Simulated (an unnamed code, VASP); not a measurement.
# Two plane-wave programs on GaN

```
Ga N
1.0
     3.18310    0.00000    0.00000
    -1.59155    2.75665    0.00000
     0.00000    0.00000    5.18358
Ga N
2 2
Cartesian
  0.0000 1.8378 -0.0046
  1.5916 0.9189 2.5872
  0.0000 1.8378 1.9485
  1.5916 0.9189 4.5402
```

Alike in both runs: functional r2SCAN; k mesh 10 × 10 × 6; occupations fermi-dirac, width 0.08 eV; no spin polarisation.

The unnamed code relaxed the structure, and its values are those at the end. VASP's run is a single point on that final structure, the one shown.

|  | VASP | unnamed code |
| --- | --- | --- |
| version | VASP 6.6.1 | unnamed code |
| potentials or method | VASP PAW PBE potentials, release 64 (Ga_d, N_h) | PAW with the unnamed code's default frozen-core files, scalar-relativistic |
| plane-wave cutoff (eV) | 1460 | 500 |
| valence electrons in the cell | 36 | 36 |

|  | VASP | unnamed code | unnamed code less VASP |
| --- | --- | --- | --- |
| pressure (GPa) | 1.0 | 0.0 | -1.01 |

VASP's potentials were made for PBE, not for r2SCAN.

Time and hardware:

|  | unnamed code | VASP |
| --- | --- | --- |
| wall time | 20 s | not given |
| run on | 2 threads | 1 core |
| processor | Intel Xeon Platinum 8375C (Ice Lake) | Intel Xeon Platinum 8488C (Sapphire Rapids) |
| launch command | `dft run input.yaml --threads 2 --pin off --max-ram 5120MiB --backend cpu --events-out ev --progress --plain --runs-dir out` | `mpirun -np 1 vasp_std > vasp.out` |

Each run was timed once on a shared host, so it is rough. The unnamed code's time covers its whole relaxation, of 5 steps. The unnamed code was a development build.
